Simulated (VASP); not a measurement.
Here is a VASP 6.6.1 calculation.

File INCAR:

```
SYSTEM = SiC
ALGO     = Normal         ! electronic algorithm
EDIFF    = 1E-6           ! SCF threshold, eV
ENCUT    = 600            ! plane-wave cutoff, eV
GGA      = PE             ! functional
GGA_COMPAT= .FALSE.      
ISIF     = 2              ! what is computed and relaxed
ISMEAR   = 0              ! smearing method
LASPH    = .TRUE.         ! aspherical terms in the spheres
LCHARG   = .FALSE.        ! write CHGCAR
LREAL    = .FALSE.        ! projectors in reciprocal space
LWAVE    = .FALSE.        ! write WAVECAR
NBANDS   = 11             ! bands
NELM     = 120            ! most SCF steps
PREC     = Accurate       ! precision mode
SIGMA    = 0.02           ! smearing width, eV
```

Contents of KPOINTS:

```
k-points
0
G
  16 16 16
  0 0 0
```

POSCAR

```
SiC
1.0
    0.0000000000      2.1089470962      2.1089470962
    2.1089470962      0.0000000000      2.1089470962
    2.1089470962      2.1089470962      0.0000000000
Si C
1 1
Direct
    0.0000000000      0.0000000000      0.0000000000
    0.2500000000      0.2500000000      0.2500000000
```

Potentials or basis: VASP PAW PBE potentials, release 64 (Si, C).

The run is started by

```sh
$ cat potpaw_PBE.64/Si/POTCAR potpaw_PBE.64/C/POTCAR > POTCAR
$ mpirun -np 1 vasp_std > vasp.out
```

Problem. Estimate the band gap on the k mesh.

Solution. 1.26 eV (least direct gap 4.63 eV).

Problem. Estimate the pressure.

Solution. 29.6 GPa.

Caveat: the cell stands under pressure. A k mesh can miss the band edges.

Cost: the PBE single point behind this (2 atoms in its input) took 21 s on one MPI rank of Intel Xeon 8481C. The host was shared, so the time is rough.
